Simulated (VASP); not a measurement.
Input of a VASP 6.6.1 run:

The input INCAR:

```
SYSTEM = Mg2O3
  PREC = Accurate
  ENCUT = 600
  EDIFF = 1E-6
  ISMEAR = -1
  SIGMA = 0.1
  LREAL = .FALSE.
  LASPH = .TRUE.
  NELM = 120
  ALGO = Normal
  ISIF = 2
  LWAVE = .FALSE.
  LCHARG = .FALSE.
  GGA = PE
  NBANDS = 33
  GGA_COMPAT = .FALSE.
```

The input KPOINTS:

```
regular mesh
0
G
  5 5 5
  0 0 0
```

Contents of POSCAR:

```
Mg2O3
1.0
    4.8292700000      0.0000000000      0.0000000000
   -2.4146350000      1.3940920000      4.3944480000
    2.4146350000     -4.1822770000      0.0000000000
Mg O
4 6
Direct
    0.3521600000      0.0564800000      0.3521600000
    0.1478400000      0.4435200000      0.1478400000
    0.6478400000      0.9435200000      0.6478400000
    0.8521600000      0.5564800000      0.8521600000
    0.5566800000      0.7500000000      0.2500000000
    0.2500000000      0.7500000000      0.9433200000
    0.9433200000      0.7500000000      0.5566800000
    0.4433200000      0.2500000000      0.7500000000
    0.7500000000      0.2500000000      0.0566800000
    0.0566800000      0.2500000000      0.4433200000
```

Potentials or basis: VASP PAW PBE potentials, release 64 (Mg, O).

The run is started by

```console
$ cat potpaw_PBE.64/Mg/POTCAR potpaw_PBE.64/O/POTCAR > POTCAR
$ mpirun -np 1 vasp_std > vasp.out
```

What does it give for the largest force?

0.370 eV/Å.

Estimate the band gap on the k mesh.

zero (bands 22 and 23 overlap by 0.60 eV).

What does it give for the pressure?

39.4 GPa.

Forces on the atoms (eV/Å):
```
Mg   0.000  0.000 -0.370
Mg   0.000  0.000  0.370
Mg   0.000  0.000  0.370
Mg   0.000  0.000 -0.370
O   -0.127  0.000  0.000
O    0.064 -0.110  0.000
O    0.064  0.110  0.000
O    0.127  0.000  0.000
O   -0.064  0.110  0.000
O   -0.064 -0.110  0.000
```

Caveat: the stress differs along the axes, from 35 to 41 GPa; semilocal functionals underestimate gaps, and a narrow one can read as zero.

The PBE single point behind this (10 atoms in its input) took 98 s of wall time on one MPI rank of Intel Xeon 8481C. The host was shared with other jobs, which can slow a run.
